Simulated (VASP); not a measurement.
# Ga16HN16 (a cell with a defect) in VASP: a series of runs, part 2 of 2

VASP 6.6.1. The steps go on from the part before.

### 5 Single point, PBE

File INCAR:

```
ALGO = Normal
EDIFF = 1E-6
ENCUT = 520
GGA = PE
GGA_COMPAT = False
ISIF = 2
ISMEAR = 0
ISYM = -1
LASPH = True
LCHARG = False
LREAL = Auto
LWAVE = False
NBANDS = 166
NELECT = 288.0
NELM = 120
PREC = Accurate
SIGMA = 0.01
```

File KPOINTS:

```
explicit points
1
Reciprocal
  0.25000000   0.25000000   0.25000000 1
```

File POSCAR:

```
Ga16HN16
1.0
    6.4372426918      0.0000000000      0.0000000000
   -3.2186213459      5.5748157015      0.0000000000
    0.0000000000      0.0000000000     10.4870679887
Ga N H
16 16 1
Direct
    0.3337491790      0.1496513433      0.2568583315
    0.1594895390      0.3236716806      0.5009088889
    0.3327265409      0.1505180823      0.7431618011
    0.1568453610      0.3256298476      0.9358730281
    0.3333220238      0.6642217332      0.2554133041
    0.1568383636      0.8220411593      0.4995720144
    0.3340751960      0.6669516722      0.7423827626
    0.1573841616      0.8242695198      1.0008850344
    0.8195675714      0.1502716633      0.2551652158
    0.6611729642      0.3263756560      0.4994882417
    0.8158932544      0.1487108691      0.7422787285
    0.6590340794      0.3257092757      1.0008931263
    0.8287703599      0.6546610417      0.2500919285
    0.6611167300      0.8222583701      0.4989066697
    0.8280861797      0.6549742940      0.7510435687
    0.6602586828      0.8223233953      1.0010780309
    0.3270639056      0.1560957236      0.4430659076
    0.1624356901      0.3217239853      0.2132840334
    0.3282515378      0.1553042023      0.9354937810
    0.1604637686      0.3226149416      0.6948796912
    0.3271643503      0.6576756132      0.4423930984
    0.1624648258      0.8224733416      0.1891257455
    0.3308785065      0.6667706496      0.9346779281
    0.1575005792      0.8206329168      0.6871649704
    0.8258219381      0.1563886081      0.4422328216
    0.6611292880      0.3210286663      0.1891274602
    0.8158066819      0.1515967705      0.9345052334
    0.6626559486      0.3257208012      0.6870831695
    0.8267776430      0.6566032928      0.4376109251
    0.6614520382      0.8220537599      0.1895629833
    0.8262555233      0.6569364127      0.9392626603
    0.6630895285      0.8197442079      0.6866493889
    0.1683025885      0.3174603338      0.1165466877
```

Potentials or basis: VASP PAW PBE potentials, release 64 (Ga_d, N, H).

Started as:

```console
$ cat potpaw_PBE.64/Ga_d/POTCAR potpaw_PBE.64/N/POTCAR potpaw_PBE.64/H/POTCAR > POTCAR
$ mpirun -np 1 vasp_std > vasp.out
```

OUTCAR:

```text
EDIFF = 1E-6
   ENCUT = 520
   GGA = PE
   ISIF = 2
   ISMEAR = 0
   ISYM = -1
   LASPH = True
   LREAL = Auto
   NELECT = 288.0
   NELM = 120
   PREC = Accurate

 ion  position               nearest neighbor table
   1  0.334  0.150  0.257-  17 1.95  22 1.96  26 1.96  18 1.97
   2  0.159  0.324  0.501-  25 1.96  21 1.96  17 1.96  20 2.03
   3  0.333  0.151  0.743-  24 1.93  28 1.93  20 1.99  19 2.02   4 2.81
   4  0.157  0.326  0.936-  33 1.90  27 1.90  23 1.90  19 1.91  11 2.78   7 2.78   3 2.81
   5  0.333  0.664  0.255-  30 1.96  18 1.96  21 1.96  22 1.96
   6  0.157  0.822  0.500-  29 1.95  17 1.95  21 1.96  24 1.97
[... 367 lines left out ...]
  Total       -5.3165884    -11.2955938      2.4158548     -5.1678873     -0.1065028      0.4452046
  in kB      -22.6338868    -48.0878288     10.2848257    -22.0008335     -0.4534058      1.8953338
  external PRESSURE =     -20.1456300 kB  Pullay stress =       0.0000000 kB

 VOLUME and BASIS-vectors are now :
 -----------------------------------------------------------------------------
  energy-cutoff  :      520.00
  volume of cell :      376.34
      direct lattice vectors                 reciprocal lattice vectors
     6.437242692  0.000000000  0.000000000     0.155346015  0.089689064  0.000000000
    -3.218621346  5.574815702  0.000000000     0.000000000  0.179378127  0.000000000
     0.000000000  0.000000000 10.487067989     0.000000000  0.000000000  0.095355537

 POSITION                                       TOTAL-FORCE (eV/Angst)
 -----------------------------------------------------------------------------------
      1.66675      0.83428      2.69369        -0.005172      0.001106      0.006953
     -0.01510      1.80441      5.25307         0.004898     -0.002057     -0.008645
      1.65738      0.83911      7.79359         0.006552     -0.004673     -0.013073
     -0.03843      1.81533      9.81456         0.002532     -0.000043     -0.000982
      0.00780      3.70291      2.67854        -0.004861     -0.004168      0.008079
     -1.63623      4.58273      5.23905         0.003873     -0.001323     -0.000087
[... 25 lines left out ...]
      1.63002      4.56992      7.20094         0.000137     -0.000159      0.004296
      0.06162      1.76978      1.22223         0.001715     -0.001048     -0.012742
 -----------------------------------------------------------------------------------
    total drift:                                0.017290      0.001198      0.015159

  FREE ENERGIE OF THE ION-ELECTRON SYSTEM (eV)
  ---------------------------------------------------
  free  energy   TOTEN  =      -207.1128725751 eV

  energy  without entropy=     -207.1128725751  energy(sigma->0) =     -207.11287258
```

OSZICAR:

```text
N       E                     dE             d eps       ncg     rms          rms(c)
DAV:   1     0.501353093509E+04    0.50135E+04   -0.10937E+05   348   0.322E+03
DAV:   2     0.113929700511E+04   -0.38742E+04   -0.36962E+04   332   0.936E+02
DAV:   3    -0.673408787426E+02   -0.12066E+04   -0.11436E+04   404   0.318E+02
[... 11 lines left out ...]
DAV:  15    -0.207112847221E+03   -0.39672E-04   -0.50174E-04   416   0.209E-01    0.271E-02
DAV:  16    -0.207112866030E+03   -0.18808E-04   -0.24055E-04   384   0.102E-01    0.171E-02
DAV:  17    -0.207112867071E+03   -0.10407E-05   -0.54049E-05   472   0.105E-01    0.654E-03
DAV:  18    -0.207112872100E+03   -0.50299E-05   -0.53074E-05   400   0.369E-02    0.484E-03
DAV:  19    -0.207112872575E+03   -0.47463E-06   -0.94593E-06   320   0.356E-02
   1 F= -.20711287E+03 E0= -.20711287E+03  d E =-.132513E-14
```

stdout:

```text
POSCAR found type information on POSCAR GaN H
 POSCAR found :  3 types and      33 ions
 scaLAPACK will be used
 LDA part: xc-table for (Slater+PW92), standard interpolation
 POSCAR, INCAR and KPOINTS ok, starting setup
 FFT: planning ... GRIDC
 FFT: planning ... GRID_SOFT
 FFT: planning ... GRID
 WAVECAR not read
 entering main loop
 the old and the new charge density differ
 old charge density:   289.00000 new  287.99999
    0.298E+01
```

It took 2.3 min on 1 thread of AMD EPYC 9R45 (Zen 5), shared host; peak memory 0.42 GiB.

Results:

| Item | Value |
| --- | --- |
| Free energy | -207.1129 eV |
| Largest force | 0.015 eV/Å |

Forces in eV/Å, atoms in the order of the input:
```
Ga  -0.005  0.001  0.007
Ga   0.005 -0.002 -0.009
Ga   0.007 -0.005 -0.013
Ga   0.003  0.000 -0.001
Ga  -0.005 -0.004  0.008
Ga   0.004 -0.001  0.000
Ga  -0.004  0.010 -0.005
Ga   0.006 -0.003  0.001
Ga  -0.002  0.004  0.007
Ga   0.003 -0.002 -0.001
Ga  -0.009 -0.001 -0.008
Ga   0.005  0.000  0.001
Ga  -0.001  0.001  0.004
Ga   0.001 -0.002 -0.001
Ga  -0.001  0.003 -0.001
Ga   0.003 -0.002  0.000
N    0.001  0.000 -0.003
N   -0.003  0.002 -0.003
N   -0.006  0.003  0.006
N    0.002 -0.002  0.002
N   -0.002  0.003  0.002
N    0.002 -0.001 -0.003
N   -0.002 -0.002  0.009
N    0.003 -0.001  0.004
N   -0.004  0.000  0.001
N    0.002 -0.001 -0.004
N    0.001  0.003  0.008
N    0.002 -0.001  0.002
N   -0.002  0.001 -0.001
N    0.001 -0.001 -0.002
N   -0.004  0.002  0.001
N    0.000  0.000  0.004
H    0.002 -0.001 -0.013
```

Caveat: the cell carries a net charge on a neutralising background, which shifts energy and pressure; the cell is charged against a uniform background, so pressure and absolute levels hang on convention.

### 6 Single point, r2SCAN

File POSCAR:

```
Ga16HN16
1.0
    6.4372426918      0.0000000000      0.0000000000
   -3.2186213459      5.5748157015      0.0000000000
    0.0000000000      0.0000000000     10.4870679887
Ga N H
16 16 1
Direct
    0.3303455197      0.1660117031      0.2478378547
    0.1662350258      0.3356208420      0.5001672628
    0.3377558251      0.1663537345      0.7467612756
    0.1574208917      0.3150643703      1.0029068247
    0.3333834813      0.6678922862      0.2540255559
    0.1665163979      0.8347580047      0.4999976855
    0.3365432383      0.6656025160      0.7567806790
    0.1604511540      0.8408979902      1.0007451950
    0.8343516481      0.1667772631      0.2488650872
    0.6656273192      0.3355756712      0.4965606619
    0.8344820585      0.1674237471      0.7470847487
    0.6664846805      0.3346054150      0.9952134163
    0.8347892367      0.6702637003      0.2479122244
    0.6659515435      0.8353882078      0.5001436757
    0.8352517525      0.6636794560      0.7468011995
    0.6873853521      0.8444461103      1.0029568663
    0.3319333522      0.1675372396      0.4378468272
    0.1695920911      0.3427597291      0.1958165496
    0.3433607802      0.1701710184      0.9304593935
    0.1696196670      0.3342600398      0.6877539748
    0.3333386284      0.6681293154      0.4421914926
    0.1699012097      0.8309304008      0.1929189643
    0.3365017180      0.6663115057      0.9439530083
    0.1698761524      0.8319080855      0.6873017145
    0.8330668080      0.1685291806      0.4387844160
    0.6661770238      0.3347917423      0.1870226912
    0.8287489773      0.1736639445      0.9311653714
    0.6684656243      0.3330905554      0.6822723071
    0.8336913506      0.6692951615      0.4379638128
    0.6588095143      0.8316432015      0.1960967776
    0.8314570201      0.6576931049      0.9304597515
    0.6680907861      0.8325367497      0.6877502073
   -0.0014921688      0.0026055420      0.0652898188
```

File INCAR.step1:

```
PREC = Accurate ; ENCUT = 580
ISMEAR = -1 ; SIGMA = 0.01
LREAL = Auto ; LASPH = True
NELM = 120 ; NELECT = 290.0
NBANDS = 166 ; GGA = PE
ALGO = Normal ; EDIFF = 1E-5
LWAVE = True ; LCHARG = False
GGA_COMPAT = False ; ISYM = -1
```

File INCAR.step2:

```
PREC = Accurate ; ENCUT = 580
EDIFF = 1E-6 ; ISMEAR = -1
SIGMA = 0.01 ; LREAL = Auto
LASPH = True ; NELM = 120
ALGO = Normal ; ISIF = 2
LWAVE = False ; LCHARG = False
METAGGA = R2SCAN ; LMIXTAU = True
NELECT = 290.0 ; NBANDS = 166
ISTART = 1 ; GGA_COMPAT = False
ISYM = -1
```

KPOINTS is that of step 5.

Potentials or basis: VASP PAW PBE potentials, release 64 (Ga_d, N, H).

Started as:

```console
$ cat potpaw_PBE.64/Ga_d/POTCAR potpaw_PBE.64/N/POTCAR potpaw_PBE.64/H/POTCAR > POTCAR
$ cp INCAR.step1 INCAR
$ mpirun -np 1 vasp_std > vasp.out
$ cp INCAR.step2 INCAR
$ mpirun -np 1 vasp_std > vasp.out
```

It took 9.3 min on 1 thread of AMD EPYC 9R45 (Zen 5), shared host; peak memory 0.58 GiB.

The run converged. Its results:

* Free energy: -348.5430 eV
* Largest force: 0.122 eV/Å

Forces on the atoms (eV/Å):
```
Ga   0.017  0.012  0.019
Ga   0.002 -0.002 -0.015
Ga   0.005  0.010  0.032
Ga  -0.008 -0.096  0.023
Ga   0.010  0.000 -0.016
Ga   0.015 -0.013 -0.005
Ga   0.000  0.004 -0.039
Ga  -0.076  0.043  0.028
Ga  -0.006  0.006  0.010
Ga   0.012 -0.014  0.036
Ga  -0.011  0.002  0.046
Ga   0.010 -0.006 -0.046
Ga   0.000 -0.005  0.025
Ga  -0.003 -0.009 -0.012
Ga  -0.005  0.000  0.042
Ga   0.086  0.057  0.031
N   -0.005  0.007  0.002
N    0.012 -0.014 -0.001
N    0.014  0.013  0.011
N    0.000 -0.008 -0.009
N   -0.012  0.010 -0.011
N    0.011 -0.004  0.025
N   -0.020  0.003 -0.036
N   -0.009  0.005 -0.014
N   -0.005  0.008 -0.003
N   -0.001 -0.005  0.014
N   -0.018  0.009 -0.003
N   -0.003  0.001  0.004
N   -0.004  0.002 -0.002
N    0.016 -0.001 -0.004
N   -0.003 -0.020  0.000
N    0.001  0.003 -0.013
H   -0.021  0.005 -0.120
```

Levels at points of the mesh, in eV from the Fermi level:
| k point | band 141 | band 142 | band 143 | band 144 | band 145 | band 146 | band 147 | band 148 | band 149 | band 150 |
| --- | --- | --- | --- | --- | --- | --- | --- | --- | --- | --- |
| (0.25, 0.25, 0.25) | -2.62 | -2.56 | -2.12 | -2.10 | -0.27 | 2.92 | 3.65 | 3.82 | 3.84 | 3.94 |

Caveat: the cell carries a net charge on a neutralising background, which shifts energy and pressure; the cell is charged against a uniform background, so pressure and absolute levels hang on convention; the PAW data sets were made with another functional, which shifts forces and pressure a little.

### 7 Single point, r2SCAN

File POSCAR:

```
Ga16HN16
1.0
    6.4372426918      0.0000000000      0.0000000000
   -3.2186213459      5.5748157015      0.0000000000
    0.0000000000      0.0000000000     10.4870679887
Ga N H
16 16 1
Direct
    0.3337491790      0.1496513433      0.2568583315
    0.1594895390      0.3236716806      0.5009088889
    0.3327265409      0.1505180823      0.7431618011
    0.1568453610      0.3256298476      0.9358730281
    0.3333220238      0.6642217332      0.2554133041
    0.1568383636      0.8220411593      0.4995720144
    0.3340751960      0.6669516722      0.7423827626
    0.1573841616      0.8242695198      1.0008850344
    0.8195675714      0.1502716633      0.2551652158
    0.6611729642      0.3263756560      0.4994882417
    0.8158932544      0.1487108691      0.7422787285
    0.6590340794      0.3257092757      1.0008931263
    0.8287703599      0.6546610417      0.2500919285
    0.6611167300      0.8222583701      0.4989066697
    0.8280861797      0.6549742940      0.7510435687
    0.6602586828      0.8223233953      1.0010780309
    0.3270639056      0.1560957236      0.4430659076
    0.1624356901      0.3217239853      0.2132840334
    0.3282515378      0.1553042023      0.9354937810
    0.1604637686      0.3226149416      0.6948796912
    0.3271643503      0.6576756132      0.4423930984
    0.1624648258      0.8224733416      0.1891257455
    0.3308785065      0.6667706496      0.9346779281
    0.1575005792      0.8206329168      0.6871649704
    0.8258219381      0.1563886081      0.4422328216
    0.6611292880      0.3210286663      0.1891274602
    0.8158066819      0.1515967705      0.9345052334
    0.6626559486      0.3257208012      0.6870831695
    0.8267776430      0.6566032928      0.4376109251
    0.6614520382      0.8220537599      0.1895629833
    0.8262555233      0.6569364127      0.9392626603
    0.6630895285      0.8197442079      0.6866493889
    0.1683025885      0.3174603338      0.1165466877
```

File INCAR.step1:

```
SYSTEM = Ga16HN16
PREC = Accurate
ENCUT = 580
ISMEAR = -1
SIGMA = 0.01
LREAL = Auto
LASPH = .TRUE.
NELM = 120
NBANDS = 166
NELECT = 288.0
GGA = PE
ALGO = Normal
EDIFF = 1E-5
LWAVE = .TRUE.
LCHARG = .FALSE.
GGA_COMPAT = .FALSE.
ISYM = -1
```

File INCAR.step2:

```
SYSTEM = Ga16HN16
PREC = Accurate
ENCUT = 580
EDIFF = 1E-6
ISMEAR = -1
SIGMA = 0.01
LREAL = Auto
LASPH = .TRUE.
NELM = 120
ALGO = Normal
ISIF = 2
LWAVE = .FALSE.
LCHARG = .TRUE.
METAGGA = R2SCAN
LMIXTAU = .TRUE.
LELF = .TRUE.
LVHAR = .TRUE.
NBANDS = 166
NELECT = 288.0
ISTART = 1
GGA_COMPAT = .FALSE.
ISYM = -1
```

KPOINTS is that of step 6.

Started as:

```console
$ cat potpaw_PBE.64/Ga_d/POTCAR potpaw_PBE.64/N/POTCAR potpaw_PBE.64/H/POTCAR > POTCAR
$ cp INCAR.step1 INCAR
$ mpirun -np 1 vasp_std > vasp.out
$ cp INCAR.step2 INCAR
$ mpirun -np 1 vasp_std > vasp.out
```

It took 11 min on 1 thread of AMD EPYC 9R45 (Zen 5), shared host; peak memory 0.58 GiB.

It converged, with:

| Property | Result |
| --- | --- |
| Free energy | -362.9636 eV |
| Largest force | 0.227 eV/Å |

Forces in eV/Å, atoms in the order of the input:
```
Ga  -0.007  0.000  0.008
Ga  -0.002  0.000  0.009
Ga   0.004 -0.001  0.002
Ga   0.026 -0.016 -0.001
Ga  -0.010  0.010  0.012
Ga   0.001  0.006 -0.001
Ga  -0.011 -0.003  0.009
Ga   0.016  0.000 -0.010
Ga  -0.011  0.003  0.020
Ga   0.001 -0.003  0.002
Ga  -0.007  0.006  0.010
Ga   0.001 -0.020 -0.013
Ga  -0.005  0.005 -0.004
Ga   0.009 -0.002  0.015
Ga  -0.003  0.004 -0.021
Ga  -0.011  0.008 -0.022
N   -0.002  0.002 -0.020
N    0.010 -0.006 -0.156
N   -0.048  0.026 -0.050
N    0.007 -0.005  0.041
N   -0.005  0.004 -0.013
N    0.010  0.001  0.018
N   -0.004 -0.058 -0.043
N    0.029  0.009 -0.004
N   -0.005  0.001 -0.013
N    0.004 -0.009  0.017
N    0.050  0.035 -0.041
N    0.005 -0.028 -0.003
N   -0.004  0.002  0.000
N   -0.003  0.002  0.015
N   -0.007  0.005  0.008
N   -0.021  0.015  0.001
H   -0.007  0.004  0.227
```

Levels at points of the mesh, in eV from the Fermi level:
```tsv
k point	band 141	band 142	band 143	band 144	band 145	band 146	band 147	band 148
(0.25, 0.25, 0.25)	-0.81	-0.73	-0.41	-0.30	4.53	4.94	5.45	5.65
```

Caveat: the cell carries a net charge on a neutralising background, which shifts energy and pressure; the cell is charged against a uniform background, so pressure and absolute levels hang on convention; the PAW data sets were made with another functional, which shifts forces and pressure a little.
